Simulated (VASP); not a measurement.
# WS2 in VASP: single point with PBEsol

Aim: the single point of WS2 with PBEsol.

Everything below comes from runs of VASP 6.6.1. Logs are shortened: lines on timing, memory, paths and dates and some standing lists are left out, and cuts for length are marked.

**1. The cell of the first run**

The cell holds a slab with vacuum, 3 atoms: a = 3.143 Å, b = 3.143 Å, c = 24.860 Å, α = 90.00°, β = 90.00°, γ = 120.00°.

**2. Single point, PBEsol**

The input, INCAR:

```
PREC = Accurate ; ENCUT = 400
EDIFF = 1E-6 ; ISMEAR = 0
SIGMA = 0.04 ; LREAL = False
LASPH = True ; NELM = 120
ALGO = Normal ; ISIF = 2
LWAVE = False ; LCHARG = False
LDIPOL = True ; IDIPOL = 3
DIPOL = 0.5 0.5 0.627 ; GGA = PS
NBANDS = 20 ; GGA_COMPAT = False
NELMDL = -8
```

The input, KPOINTS:

```
Automatic mesh
0
Gamma
  12 12 1
```

The input, POSCAR:

```
WS2
1.0
    3.1432510682      0.0000000000      0.0000000000
   -1.5716255341      2.7221352755      0.0000000000
    0.0000000000      0.0000000000     24.8600000000
S W
2 1
Direct
    0.3333333333      0.6666666667      0.5636634238
    0.3333333333      0.6666666667      0.6898339259
    0.6666666667      0.3333333333      0.6267740593
```

Potentials or basis: VASP PAW PBE potentials, release 64 (S, W_sv).

On the command line:

```sh
cat potpaw_PBE.64/S/POTCAR potpaw_PBE.64/W_sv/POTCAR > POTCAR
mpirun -np 1 vasp_std > vasp.out
```

OUTCAR:

```text
PREC = Accurate
   ENCUT = 400
   EDIFF = 1E-6
   ISMEAR = 0
   LREAL = False
   LASPH = True
   NELM = 120
   ISIF = 2
   GGA = PS
   NELMDL = -8

 ion  position               nearest neighbor table
   1  0.333  0.667  0.564-   3 2.40   3 2.40   3 2.40
   2  0.333  0.667  0.690-   3 2.40   3 2.40   3 2.40
   3  0.667  0.333  0.627-   2 2.40   2 2.40   2 2.40   1 2.40   1 2.40   1 2.40

  LATTYP: Found a hexagonal cell.
 ALAT       =     3.1432510682
 C/A-ratio  =     7.9090086858

  Lattice vectors:

 A1 = (   3.1432510682,   0.0000000000,   0.0000000000)
 A2 = (  -1.5716255341,   2.7221352755,   0.0000000000)
 A3 = (   0.0000000000,   0.0000000000,  24.8600000000)

Analysis of symmetry for initial positions (statically):
=====================================================================
 Subroutine PRICEL returns:
 Original cell was already a primitive cell.

 Routine SETGRP: Setting up the symmetry group for a
 hexagonal supercell.

 Subroutine GETGRP returns: Found  6 space group operations
 (whereof  6 operations were pure point group operations)
 out of a pool of 24 trial point group operations.

The static configuration has the point symmetry C_3v.

Analysis of symmetry for dynamics (positions and initial velocities):
=====================================================================
 Subroutine PRICEL returns:
 Original cell was already a primitive cell.

 Routine SETGRP: Setting up the symmetry group for a
 hexagonal supercell.

 Subroutine GETGRP returns: Found  6 space group operations
 (whereof  6 operations were pure point group operations)
 out of a pool of 24 trial point group operations.

The dynamic configuration has the point symmetry C_3v.

 Subroutine INISYM returns: Found  6 space group operations
 (whereof  6 operations are pure point group operations),
 and found     1 'primitive' translations

----------------------------------------------------------------------------------------

                                     Primitive cell

  volume of cell :     212.7110

  direct lattice vectors                    reciprocal lattice vectors
     3.143251068  0.000000000  0.000000000     0.318141942  0.183679336  0.000000000
    -1.571625534  2.722135275  0.000000000     0.000000000  0.367358672  0.000000000
     0.000000000  0.000000000 24.860000000     0.000000000  0.000000000  0.040225261

  length of vectors
     3.143251068  3.143251068 24.860000000     0.367358672  0.367358672  0.040225261

  position of ions in fractional coordinates (direct lattice)
     0.333333333  0.666666667  0.563663424
     0.333333333  0.666666667  0.689833926
     0.666666667  0.333333333  0.626774059

  ion indices of the primitive-cell ions
   primitive index   ion index
                 1           1
                 2           2
                 3           3

----------------------------------------------------------------------------------------

 KPOINTS: Automatic mesh

Automatic generation of k-mesh.
 Grid dimensions read from file:
 generate k-points for:   12   12    1

 Generating k-lattice:

  Cartesian coordinates                     Fractional coordinates (reciprocal lattice)
     0.026511829  0.015306611  0.000000000     0.083333333  0.000000000  0.000000000
     0.000000000  0.030613223  0.000000000     0.000000000  0.083333333  0.000000000
     0.000000000  0.000000000  0.040225261     0.000000000  0.000000000  1.000000000

  Length of vectors
     0.030613223  0.030613223  0.040225261

  Shift w.r.t. Gamma in fractional coordinates (k-lattice)
     0.000000000  0.000000000  0.000000000

 Subroutine IBZKPT returns following result:
 ===========================================

 Found     19 irreducible k-points:

 Following reciprocal coordinates:
            Coordinates               Weight
  0.000000  0.000000  0.000000      1.000000
  0.083333  0.000000  0.000000      6.000000
  0.166667 -0.000000  0.000000      6.000000
  0.250000  0.000000  0.000000      6.000000
  0.333333  0.000000  0.000000      6.000000
  0.416667 -0.000000  0.000000      6.000000
[... 11 lines left out ...]
  0.333333  0.250000  0.000000     12.000000
  0.333333  0.333333  0.000000      2.000000
   k-points           NKPTS =     19   k-points in BZ     NKDIM =     19   number of bands    NBANDS=     20
   number of dos      NEDOS =    301   number of ions     NIONS =      3
   total plane-waves  NPLWV =  93312
   dimension x,y,z NGX =    24 NGY =   24 NGZ =  162
   dimension x,y,z NGXF=    48 NGYF=   48 NGZF=  324
   ions per type =               2   1
   NGX,Y,Z   is equivalent  to a cutoff of  12.69, 12.69, 10.83 a.u.
   NGXF,Y,Z  is equivalent  to a cutoff of  25.39, 25.39, 21.67 a.u.
 SYSTEM =  unknown system
   PREC   = accura    normal or accurate (medium, high low for compatibility)
   ISTART =      0    job   : 0-new  1-cont  2-samecut
   ICHARG =      2    charge: 1-file 2-atom 10-const
   ISPIN  =      1    spin polarized calculation?
   LNONCOLLINEAR =      F non collinear calculations
   LSORBIT =      F    spin-orbit coupling
   LASPH  =      T    aspherical Exc in radial PAW
   ENCUT  =  400.0 eV  29.40 Ry    5.42 a.u.   5.13  5.13 40.54*2*pi/ulx,y,z
   NELM   =    120;   NELMIN=  2; NELMDL= -8     # of ELM steps
   EDIFF  = 0.1E-05   stopping-criterion for ELM
   LREAL  =      F    real-space projection
   EDIFFG = 0.1E-04   stopping-criterion for IOM
   NSW    =      0    number of steps for IOM
   IBRION =     -1    ionic relax: 0-MD 1-quasi-New 2-CG
   NFREE  =      0    steps in history (QN), initial steepest desc. (CG)
   ISIF   =      2    stress and relaxation
   ISYM   =      2    0-nonsym 1-usesym 2-fastsym
   POTIM  = 0.5000    time-step for ionic-motion
   TEBEG  =    0.0;   TEEND  =   0.0 temperature during run
   PSTRESS=    0.0 pullay stress
   NELECT =      26.0000    total number of electrons
   NUPDOWN=      -1.0000    fix difference up-down
   EMIN   =  10.00;   EMAX   =-10.00  energy-range for DOS
   EFERMI =   0.00;   METHOD = LEGACY
   ISMEAR =     0;   SIGMA  =   0.04  broadening in eV -4-tet -1-fermi 0-gaus
   EFERMI_NEDOS =   21; number of points for ismear=-14 and -15
   IALGO  =     38    algorithm
   IMIX   =      4    mixing-type and parameters
     AMIX     =   0.40;   BMIX     =  1.00
     AMIX_MAG =   1.60;   BMIX_MAG =  1.00
  volume/ion in A,a.u.               =      70.90       478.48
  Fermi-wavevector in a.u.,A,eV,Ry     =   0.812461  1.535329  8.981114  0.660093
  Thomas-Fermi vector in A             =   1.922008
   LORBIT       =      0    0 simple, 1 ext, 2 COOP (PROOUT), +10 PAW based schemes
   GGA     = PS    functional components
   LHFCALC =     F    Hartree Fock is set to
   AEXX    =    0.0000 exact exchange contribution
   IVDW    =     0    specifies the selected vdW correction
   LEPSILON=     F    determine dielectric tensor
   LRPA    =     F    only Hartree local field effects (RPA)
 non-spin polarized calculation
 Gauss-broadening in eV      SIGMA  =   0.04
  energy-cutoff  :      400.00
  volume of cell :      212.71
 maximum number of plane-waves:      3889
 NGX is ok and might be reduce to    24
   NGX = 11   NGY = 11   NGZ = 81

 dipolmoment           0.000000      0.000000     -0.000011 electrons x Angstroem

 number of electron      25.9999997 magnetization

 dipolmoment           0.000000      0.000000      0.000036 electrons x Angstroem

 Free energy of the ion-electron system (eV)
  ---------------------------------------------------
  ext. energy  EPLUGINS =         0.00000000
  ---------------------------------------------------
  free energy    TOTEN  =       -25.24754878 eV

  energy without entropy =      -25.24754878  energy(sigma->0) =      -25.24754878

 E-fermi :  -2.4098     XC(G=0):  -3.1628

 val. band max:       -2.5876946415   @ k =   0.3333   0.3333   0.0000
 cond. band min:      -0.6336996552   @ k =   0.3333   0.3333   0.0000
 fundamental gap:      1.9539949863
 Fermi energy:        -2.4097580161

 k-point     1 :       0.0000    0.0000    0.0000
  band No.  band energies     occupation
      1     -76.4922      2.00000
      2     -40.7716      2.00000
      3     -40.5737      2.00000
      4     -40.5737      2.00000
      5     -17.4861      2.00000
      6     -15.7957      2.00000
[... 12 lines left out ...]
     19       2.8294      0.00000
     20       3.0628      0.00000

 k-point     2 :       0.0833    0.0000    0.0000
  band No.  band energies     occupation
      1     -76.4908      2.00000
      2     -40.7668      2.00000
      3     -40.6001      2.00000
      4     -40.5798      2.00000
      5     -17.3645      2.00000
      6     -15.7508      2.00000
[... 12 lines left out ...]
     19       2.9709      0.00000
     20       3.3483      0.00000

 k-point     3 :       0.1667   -0.0000    0.0000
  band No.  band energies     occupation
      1     -76.4871      2.00000
      2     -40.7537      2.00000
      3     -40.6716      2.00000
      4     -40.5964      2.00000
      5     -17.0181      2.00000
      6     -15.6230      2.00000
[... 12 lines left out ...]
     19       3.3823      0.00000
     20       3.8356      0.00000

 k-point     4 :       0.2500    0.0000    0.0000
  band No.  band energies     occupation
      1     -76.4821      2.00000
      2     -40.7678      2.00000
      3     -40.7359      2.00000
      4     -40.6190      2.00000
      5     -16.5017      2.00000
      6     -15.4346      2.00000
[... 12 lines left out ...]
     19       4.0177      0.00000
     20       4.4913      0.00000

 k-point     5 :       0.3333    0.0000    0.0000
  band No.  band energies     occupation
      1     -76.4770      2.00000
      2     -40.8625      2.00000
      3     -40.7179      2.00000
      4     -40.6415      2.00000
      5     -15.9137      2.00000
      6     -15.2264      2.00000
[... 12 lines left out ...]
     19       4.6756      0.00000
     20       4.8481      0.00000

 k-point     6 :       0.4167   -0.0000    0.0000
  band No.  band energies     occupation
      1     -76.4733      2.00000
      2     -40.9309      2.00000
      3     -40.7047      2.00000
      4     -40.6579      2.00000
      5     -15.4123      2.00000
      6     -15.0580      2.00000
[... 12 lines left out ...]
     19       4.9346      0.00000
     20       5.1302      0.00000

 k-point     7 :       0.5000    0.0000    0.0000
  band No.  band energies     occupation
      1     -76.4719      2.00000
      2     -40.9557      2.00000
      3     -40.6999      2.00000
      4     -40.6639      2.00000
      5     -15.2065      2.00000
      6     -14.9923      2.00000
[... 12 lines left out ...]
     19       5.0457      0.00000
     20       5.3624      0.00000
[... 162 lines left out ...]
 k-point    15 :       0.3333    0.1667    0.0000
  band No.  band energies     occupation
      1     -76.4719      2.00000
      2     -40.9082      2.00000
      3     -40.7135      2.00000
      4     -40.6999      2.00000
      5     -15.2327      2.00000
      6     -14.9705      2.00000
[... 12 lines left out ...]
     19       5.7332      0.00000
     20       5.9418      0.00000

 k-point    16 :       0.4167    0.1667    0.0000
  band No.  band energies     occupation
      1     -76.4708      2.00000
      2     -40.9247      2.00000
      3     -40.7240      2.00000
      4     -40.6958      2.00000
      5     -15.0512      2.00000
      6     -14.9067      2.00000
[... 12 lines left out ...]
     19       6.1175      0.00000
     20       6.7232      0.00000

 k-point    17 :       0.2500    0.2500    0.0000
  band No.  band energies     occupation
      1     -76.4719      2.00000
      2     -40.8856      2.00000
      3     -40.7368      2.00000
      4     -40.7000      2.00000
      5     -15.2413      2.00000
      6     -14.9632      2.00000
[... 12 lines left out ...]
     19       5.5246      0.00000
     20       5.9702      0.00000

 k-point    18 :       0.3333    0.2500    0.0000
  band No.  band energies     occupation
      1     -76.4701      2.00000
      2     -40.8900      2.00000
      3     -40.7753      2.00000
      4     -40.6934      2.00000
      5     -14.9613      2.00000
      6     -14.8539      2.00000
[... 12 lines left out ...]
     19       5.2462      0.00000
     20       6.6003      0.00000

 k-point    19 :       0.3333    0.3333    0.0000
  band No.  band energies     occupation
      1     -76.4694      2.00000
      2     -40.8595      2.00000
      3     -40.8219      2.00000
      4     -40.6910      2.00000
      5     -14.8594      2.00000
      6     -14.8071      2.00000
[... 12 lines left out ...]
     19       4.6149      0.00000
     20       6.7855      0.00000

------------------------ aborting loop because EDIFF is reached ----------------------------------------

 vacuum level on the upper side and lower side of the slab       (xc-potential included)        -0.006        -0.007

  FORCE on cell =-STRESS in cart. coord.  units (eV):
  Direction    XX          YY          ZZ          XY          YZ          ZX
  --------------------------------------------------------------------------------------
  -------------------------------------------------------------------------------------
  Total        0.1050132      0.1050132      0.0096336      0.0000000      0.0000000      0.0000000
  in kB        0.7909787      0.7909787      0.0725621      0.0000000      0.0000000      0.0000000
  external PRESSURE =       0.5515065 kB  Pullay stress =       0.0000000 kB

 VOLUME and BASIS-vectors are now :
 -----------------------------------------------------------------------------
  energy-cutoff  :      400.00
  volume of cell :      212.71
      direct lattice vectors                 reciprocal lattice vectors
     3.143251068  0.000000000  0.000000000     0.318141942  0.183679336  0.000000000
    -1.571625534  2.722135275  0.000000000     0.000000000  0.367358672  0.000000000
     0.000000000  0.000000000 24.860000000     0.000000000  0.000000000  0.040225261

 POSITION                                       TOTAL-FORCE (eV/Angst)
 -----------------------------------------------------------------------------------
     -0.00000      1.81476     14.01267        -0.000000     -0.000000     -0.000302
     -0.00000      1.81476     17.14927         0.000000     -0.000000      0.021607
      1.57163      0.90738     15.58160        -0.000000      0.000000     -0.021305
 -----------------------------------------------------------------------------------
    total drift:                                0.000000     -0.000000     -0.000079

  FREE ENERGIE OF THE ION-ELECTRON SYSTEM (eV)
  ---------------------------------------------------
  free  energy   TOTEN  =       -25.2475487781 eV

  energy  without entropy=      -25.2475487781  energy(sigma->0) =      -25.24754878

 vacuum level on the upper side and lower side of the slab         3.108         3.107
```

Run time: 1.8 min. Hardware: 1 thread of Intel Xeon Platinum 8488C (Sapphire Rapids), shared host; peak memory 0.3 GiB.

What came out:

```
Free energy            : -25.2475 eV
Largest force          : 0.022 eV/Å
Band gap on the k mesh : 1.95 eV
```

Forces in eV/Å, atoms in the order of the input:
```
S    0.000  0.000  0.000
S    0.000  0.000  0.022
W    0.000  0.000 -0.021
```

Caveat: the PAW data sets were made with another functional, which shifts forces and pressure a little; spin-orbit coupling is left out, which moves the levels of the heavy elements.
